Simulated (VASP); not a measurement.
Crystal: HfGa2As2.

```
Hf Ga As
1.0
     4.09620    0.00000    0.00000
    -2.04810    3.54742    0.00000
     0.00000    0.00000    7.49694
Hf Ga As
1 2 2
Cartesian
  0.0000 0.0000 3.7485
  0.0000 0.0000 6.4205
  0.0000 0.0000 1.0764
  0.0000 2.3649 0.0000
  2.0481 1.1825 0.0000
```

The cell was generated, and may not be a known phase.

| Item | Value |
| --- | --- |
| Program | VASP 6.6.1 |
| Task | relaxation of cell and atoms |
| Functional | PBE |
| Potentials or basis | VASP PAW PBE potentials, release 64 (Hf_pv, Ga_d, As) |
| Cutoff | 600 eV |
| k mesh | 6 × 6 × 2 |
| Occupations | gaussian, width 0.1 eV |
| Spin | no spin polarisation |

At the start: pressure 27.3 GPa; volume 21.79 Å³/atom.

Problem. Where does the relaxation end?

Solution. Over 21 steps the energy falls by 685.3 meV/atom and the volume is 28.26 Å³/atom (+29.7 %); space group P6/mmm (No. 191, to 0.1 Å) before and after.

Step by step:
```csv
step,energy change (eV),largest force (eV/Å),pressure (GPa),volume (Å³)
1,0.0000,6.3725,27.32,108.94
2,-2.3551,0.8296,-5.18,178.63
3,-3.1937,0.0206,0.03,145.01
4,-3.1931,0.0205,-0.24,145.80
5,-3.2147,0.1704,-0.42,145.87
6,-3.2295,0.4300,-0.73,145.90
7,-3.2495,0.4590,-0.39,144.19
8,-3.2925,0.5516,0.81,139.06
9,-3.1601,0.6114,5.09,128.84
10,-3.2992,0.5410,1.27,137.53
11,-3.3124,0.4655,1.25,137.36
12,-3.3355,0.3225,1.36,136.84
13,-3.3714,0.3410,2.01,135.66
14,-3.1723,0.2973,4.17,132.83
15,-3.3835,0.1572,2.21,135.20
16,-3.4203,0.0398,0.51,139.84
17,-3.4206,0.0567,0.35,140.34
18,-3.4248,0.0629,0.18,140.70
19,-3.4259,0.0683,0.09,140.96
20,-3.4260,0.0691,0.09,141.00
21,-3.4265,0.0395,0.00,141.31
```

Final structure:
```cif
data_structure
_symmetry_space_group_name_H-M 'P 1'
_symmetry_Int_Tables_number 1
_cell_length_a 4.2007
_cell_length_b 4.2007
_cell_length_c 9.2473
_cell_angle_alpha 90.000
_cell_angle_beta 90.000
_cell_angle_gamma 120.000
_cell_volume 141.31
loop_
_atom_site_label
_atom_site_type_symbol
_atom_site_fract_x
_atom_site_fract_y
_atom_site_fract_z
_atom_site_occupancy
Hf1 Hf 0.00000 0.00000 0.50000 1
Ga1 Ga 0.00000 0.00000 0.79672 1
Ga2 Ga 0.00000 0.00000 0.20328 1
As1 As 0.33333 0.66667 0.00000 1
As2 As 0.66667 0.33333 0.00000 1
```

Caveat: the k points lie up to 0.34 Å⁻¹ apart in the final cell, too coarse for converged energies and pressures of a metal; the volume moved by over 15 % at a fixed basis, so the end points are rough.

Time and hardware: the PBE cell relaxation behind this (5 atoms in its input) took 10 min on one MPI rank of virtual AMD Turin. The command was `mpirun -np 1 vasp_std > vasp.out`. The host was shared, so the time is rough.
